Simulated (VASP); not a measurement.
The system is Cs3Li2.

```xyz
5
Lattice="7.2339 0.0000 0.0000 0.0000 7.2339 0.0000 0.0000 0.0000 7.2339" Properties=species:S:1:pos:R:3 pbc="T T T"
Cs    0.0000    3.6169    3.6169
Cs    3.6169    0.0000    3.6169
Cs    3.6169    3.6169    0.0000
Li    3.6169    3.6169    3.6169
Li    0.0000    0.0000    0.0000
```

The cell was generated, and may not be a known phase.

```yaml
Program: VASP 6.6.1
Task: relaxation of cell and atoms
Functional: PBE
Potentials_or_basis: VASP PAW PBE potentials, release 64 (Cs_sv, Li_sv)
Cutoff: 600 eV
k_mesh: 6 × 6 × 6
Occupations: gaussian, width 0.1 eV
Spin: no spin polarisation
```

At the start: pressure 0.4 GPa; volume 75.71 Å³/atom.

How do energy, volume and symmetry change on relaxing?

Over 4 steps the energy falls by 10.8 meV/atom and the volume is 86.19 Å³/atom (+13.8 %); space group Pm-3m (No. 221, to 0.1 Å) before and after.

The path:
| step | energy change (eV) | largest force (eV/Å) | pressure (GPa) | volume (Å³) |
| --- | --- | --- | --- | --- |
| 1 | 0.0000 | 0.0000 | 0.35 | 378.54 |
| 2 | -0.0182 | 0.0000 | 0.28 | 387.78 |
| 3 | -0.0499 | 0.0000 | 0.09 | 416.41 |
| 4 | -0.0541 | 0.0000 | 0.01 | 430.95 |

Final structure:
```
CELL_PARAMETERS angstrom
7.55342 0.00000 0.00000
0.00000 7.55342 0.00000
0.00000 0.00000 7.55342
ATOMIC_POSITIONS crystal
Cs 0.00000 0.50000 0.50000
Cs 0.50000 0.00000 0.50000
Cs 0.50000 0.50000 0.00000
Li 0.50000 0.50000 0.50000
Li 0.00000 0.00000 0.00000
```

Caveat: the cutoff is under 1.25 times the usual one of these potentials, so pressure, stress and relaxed cells hold a basis-set (Pulay) error.

The PBE cell relaxation behind this (5 atoms in its input) took 4.6 min of wall time on one MPI rank of Intel Xeon 6975P-C (Granite Rapids). Command: `mpirun -np 1 vasp_std > vasp.out`. The host was shared with other jobs, which can slow a run.
